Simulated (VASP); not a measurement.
A run of VASP 6.6.1:

POSCAR

```
AlAs
1.0
    0.0000000000      2.8389246373      2.8389246373
    2.8389246373      0.0000000000      2.8389246373
    2.8389246373      2.8389246373      0.0000000000
Al As
1 1
Direct
    0.0000000000      0.0000000000      0.0000000000
    0.2500000000      0.2500000000      0.2500000000
```

INCAR.step1

```
ALGO = Normal
EDIFF = 1E-5
ENCUT = 550
GGA = PE
GGA_COMPAT = F
ISMEAR = 0
LASPH = T
LCHARG = F
LREAL = F
LWAVE = T
NBANDS = 11
NELM = 120
PREC = Accurate
SIGMA = 0.01
```

INCAR.step2

```
ALGO = Normal
EDIFF = 1E-6
ENCUT = 550
GGA_COMPAT = F
ISIF = 2
ISMEAR = 0
ISTART = 1
LASPH = T
LCHARG = T
LELF = T
LMIXTAU = T
LREAL = F
LVHAR = T
LWAVE = F
METAGGA = R2SCAN
NBANDS = 11
NELM = 120
PREC = Accurate
SIGMA = 0.01
```

File KPOINTS:

```
k-points
0
Gamma
  4 4 4
```

Potentials or basis: VASP PAW PBE potentials, release 64 (Al, As).

Launch:

```bash
$ cat potpaw_PBE.64/Al/POTCAR potpaw_PBE.64/As/POTCAR > POTCAR
$ cp INCAR.step1 INCAR
$ mpirun -np 1 vasp_std > vasp.out
$ cp INCAR.step2 INCAR
$ mpirun -np 1 vasp_std > vasp.out
```

Hardware: 1 thread of Intel(R) Xeon(R) 6975P-C (Granite Rapids), with other jobs on the host.

Task: Estimate the wall time of this run.

Result: Run time: 23 s on 1 thread of Intel(R) Xeon(R) 6975P-C (Granite Rapids), with other jobs on the host, peak memory 0.18 GiB. Counts: k points 8.
